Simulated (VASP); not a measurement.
# Ca2AsI (R-3m) in VASP: single point with LDA

Aim: the single point of Ca2AsI with LDA.

All numbers are computed with VASP 6.6.1; they aren't measurements. Logs are shortened: lines on timing, memory, paths and dates and some standing lists are left out, and cuts for length are marked.

**1. The cell of the first run**

Symmetry: R-3m, No. 166, trigonal system. Conventional cell: a = 4.397 Å, b = 4.397 Å, c = 22.290 Å, α = 90.00°, β = 90.00°, γ = 120.00°. Ca (site symmetry 3m) has 3 As at 2.92 Å and 3 I at 3.41 Å and 3 Ca at 3.84 Å within 3.9 Å. Within 3.8 Å of As (site symmetry -3m) lie 6 Ca at 2.92 Å. I (site symmetry -3m) has 6 Ca at 3.41 Å and 6 I at 4.40 Å and 6 As at 4.50 Å within 4.5 Å.

**2. Single point, LDA**

File INCAR:

```
SYSTEM = Ca2AsI
  ALGO = Normal
  EDIFF = 1E-6
  ENCUT = 500
  GGA = CA
  GGA_COMPAT = .FALSE.
  ISIF = 2
  ISMEAR = 0
  LASPH = .TRUE.
  LCHARG = .FALSE.
  LREAL = .FALSE.
  LWAVE = .FALSE.
  NBANDS = 24
  NELM = 120
  PREC = Accurate
  SIGMA = 0.05
```

File KPOINTS:

```
k-points
0
G
  6 6 6
  0 0 0
```

File POSCAR:

```
Ca2AsI
1.0
    2.1984991988      1.2693041043      7.4300000000
   -2.1984991988      1.2693041043      7.4300000000
    0.0000000000     -2.5386082085      7.4300000000
Ca As I
2 1 1
Direct
    0.2313000000      0.2313000000      0.2313000000
    0.7687000000      0.7687000000      0.7687000000
    0.5000000000      0.5000000000      0.5000000000
    0.0000000000      0.0000000000      0.0000000000
```

Potentials or basis: VASP PAW LDA potentials, release 64 (Ca_sv, As, I).

Launch:

```
> cat potpaw_LDA.64/Ca_sv/POTCAR potpaw_LDA.64/As/POTCAR potpaw_LDA.64/I/POTCAR > POTCAR
> mpirun -np 1 vasp_std > vasp.out
```

OUTCAR:

```text
SYSTEM = Ca2AsI
   EDIFF = 1E-6
   ENCUT = 500
   GGA = CA
   ISIF = 2
   ISMEAR = 0
   LASPH = .TRUE.
   LREAL = .FALSE.
   NELM = 120
   PREC = Accurate

 ion  position               nearest neighbor table
   1  0.231  0.231  0.231-   3 2.92   3 2.92   3 2.92
   2  0.769  0.769  0.769-   3 2.92   3 2.92   3 2.92
   3  0.500  0.500  0.500-   1 2.92   1 2.92   2 2.92   2 2.92   1 2.92   2 2.92
   4  0.000  0.000  0.000-

  LATTYP: Found a trigonal (rhomboedric) cell.
 ALAT       =     7.8517152035
 COS(alpha) =     0.8431972980

  Lattice vectors:

 A1 = (   2.1984991988,   1.2693041043,   7.4300000000)
 A2 = (  -2.1984991988,   1.2693041043,   7.4300000000)
 A3 = (   0.0000000000,  -2.5386082085,   7.4300000000)

Analysis of symmetry for initial positions (statically):
=====================================================================
 Subroutine PRICEL returns:
 Original cell was already a primitive cell.

 Routine SETGRP: Setting up the symmetry group for a
 trigonal (rhombohedral) supercell.

 Subroutine GETGRP returns: Found 12 space group operations
 (whereof 12 operations were pure point group operations)
 out of a pool of 12 trial point group operations.

The static configuration has the point symmetry D_3d.

Analysis of symmetry for dynamics (positions and initial velocities):
=====================================================================
 Subroutine PRICEL returns:
 Original cell was already a primitive cell.

 Routine SETGRP: Setting up the symmetry group for a
 trigonal (rhombohedral) supercell.

 Subroutine GETGRP returns: Found 12 space group operations
 (whereof 12 operations were pure point group operations)
 out of a pool of 12 trial point group operations.

The dynamic configuration has the point symmetry D_3d.

 Subroutine INISYM returns: Found 12 space group operations
 (whereof 12 operations are pure point group operations),
 and found     1 'primitive' translations

----------------------------------------------------------------------------------------

                                     Primitive cell
[... 83 lines left out ...]
   NGX,Y,Z   is equivalent  to a cutoff of  12.70, 12.70, 12.70 a.u.
   NGXF,Y,Z  is equivalent  to a cutoff of  25.41, 25.41, 25.41 a.u.
 SYSTEM =  Ca2AsI
   PREC   = accura    normal or accurate (medium, high low for compatibility)
   ISTART =      0    job   : 0-new  1-cont  2-samecut
   ICHARG =      2    charge: 1-file 2-atom 10-const
   ISPIN  =      1    spin polarized calculation?
   LNONCOLLINEAR =      F non collinear calculations
   LSORBIT =      F    spin-orbit coupling
   LASPH  =      T    aspherical Exc in radial PAW
   ENCUT  =  500.0 eV  36.75 Ry    6.06 a.u.  14.32 14.32 14.32*2*pi/ulx,y,z
   NELM   =    120;   NELMIN=  2; NELMDL= -5     # of ELM steps
   EDIFF  = 0.1E-05   stopping-criterion for ELM
   LREAL  =      F    real-space projection
   EDIFFG = 0.1E-04   stopping-criterion for IOM
   NSW    =      0    number of steps for IOM
   IBRION =     -1    ionic relax: 0-MD 1-quasi-New 2-CG
   NFREE  =      0    steps in history (QN), initial steepest desc. (CG)
   ISIF   =      2    stress and relaxation
   ISYM   =      2    0-nonsym 1-usesym 2-fastsym
   POTIM  = 0.5000    time-step for ionic-motion
   TEBEG  =    0.0;   TEEND  =   0.0 temperature during run
   PSTRESS=    0.0 pullay stress
   NELECT =      32.0000    total number of electrons
   NUPDOWN=      -1.0000    fix difference up-down
   EMIN   =  10.00;   EMAX   =-10.00  energy-range for DOS
   EFERMI =   0.00;   METHOD = LEGACY
   ISMEAR =     0;   SIGMA  =   0.05  broadening in eV -4-tet -1-fermi 0-gaus
   EFERMI_NEDOS =   21; number of points for ismear=-14 and -15
   IALGO  =     38    algorithm
   IMIX   =      4    mixing-type and parameters
     AMIX     =   0.40;   BMIX     =  1.00
     AMIX_MAG =   1.60;   BMIX_MAG =  1.00
  volume/ion in A,a.u.               =      31.10       209.88
  Fermi-wavevector in a.u.,A,eV,Ry     =   1.041152  1.967492 14.748681  1.083997
  Thomas-Fermi vector in A             =   2.175760
   LORBIT       =      0    0 simple, 1 ext, 2 COOP (PROOUT), +10 PAW based schemes
   GGA     = CA    functional components
   LHFCALC =     F    Hartree Fock is set to
   AEXX    =    0.0000 exact exchange contribution
   IVDW    =     0    specifies the selected vdW correction
   LEPSILON=     F    determine dielectric tensor
   LRPA    =     F    only Hartree local field effects (RPA)
 non-spin polarized calculation
 Gauss-broadening in eV      SIGMA  =   0.05
  energy-cutoff  :      500.00
  volume of cell :      124.40
 maximum number of plane-waves:      3178
 NGX is ok and might be reduce to    60

 number of electron      31.9999999 magnetization

 Free energy of the ion-electron system (eV)
  ---------------------------------------------------
  ext. energy  EPLUGINS =         0.00000000
  ---------------------------------------------------
  free energy    TOTEN  =       -17.63106593 eV

  energy without entropy =      -17.63106593  energy(sigma->0) =      -17.63106593

 E-fermi :   3.3482     XC(G=0):  -8.9737

 val. band max:        3.0087425924   @ k =   0.0000   0.0000   0.0000
 cond. band min:       4.4546817722   @ k =   0.5000   0.5000   0.0000
 fundamental gap:      1.4459391798
 Fermi energy:         3.3481648266

 k-point     1 :       0.0000    0.0000    0.0000
  band No.  band energies     occupation
      1     -36.9487      2.00000
      2     -36.9384      2.00000
      3     -18.3592      2.00000
      4     -18.2632      2.00000
      5     -18.2388      2.00000
      6     -18.2388      2.00000
[... 637 lines left out ...]
     23       7.6463      0.00000
     24       7.8129      0.00000

 [... further k-points ...]
[... 5 lines left out ...]
  --------------------------------------------------------------------------------------
  -------------------------------------------------------------------------------------
  Total       -2.3208993     -2.3208993     -1.9973858      0.0000000     -0.0000000      0.0000000
  in kB      -29.8906134    -29.8906134    -25.7241173      0.0000000     -0.0000000      0.0000000
  external PRESSURE =     -28.5017814 kB  Pullay stress =       0.0000000 kB

 VOLUME and BASIS-vectors are now :
 -----------------------------------------------------------------------------
  energy-cutoff  :      500.00
  volume of cell :      124.40
      direct lattice vectors                 reciprocal lattice vectors
     2.198499199  1.269304104  7.430000000     0.227427875  0.131305545  0.044863167
    -2.198499199  1.269304104  7.430000000    -0.227427875  0.131305545  0.044863167
     0.000000000 -2.538608208  7.430000000     0.000000000 -0.262611089  0.044863167

 POSITION                                       TOTAL-FORCE (eV/Angst)
 -----------------------------------------------------------------------------------
      0.00000      0.00000      5.15568         0.000000     -0.000000     -0.082393
      0.00000      0.00000     17.13432         0.000000      0.000000      0.082393
      0.00000      0.00000     11.14500        -0.000000      0.000000      0.000000
      0.00000      0.00000      0.00000         0.000000     -0.000000     -0.000000
 -----------------------------------------------------------------------------------
    total drift:                                0.000000     -0.000000      0.000000

  FREE ENERGIE OF THE ION-ELECTRON SYSTEM (eV)
  ---------------------------------------------------
  free  energy   TOTEN  =       -17.6310659313 eV

  energy  without entropy=      -17.6310659313  energy(sigma->0) =      -17.63106593
```

stdout:

```text
POSCAR found type information on POSCAR CaAsI
 POSCAR found :  3 types and       4 ions
 scaLAPACK will be used
 LDA part: xc-table for (Slater(with rela. corr.)+CA(PZ))
 , standard interpolation
 POSCAR, INCAR and KPOINTS ok, starting setup
 FFT: planning ... GRIDC
 FFT: planning ... GRID_SOFT
 FFT: planning ... GRID
 WAVECAR not read
 entering main loop
```

It took 3.5 min on 1 thread of Intel Xeon 8481C, shared host; peak memory 0.42 GiB.

What came out:

```yaml
Free_energy: -17.6311 eV
Pressure: -2.9 GPa
Largest_force: 0.082 eV/Å
Band_gap_on_the_k_mesh: 1.45 eV (least direct gap 1.74 eV)
```

Forces in eV/Å, atoms in the order of the input:
```
Ca   0.000  0.000 -0.082
Ca   0.000  0.000  0.082
As   0.000  0.000  0.000
I    0.000  0.000  0.000
```

Caveat: spin-orbit coupling is left out, which moves the levels of the heavy elements. A k mesh can miss the band edges.
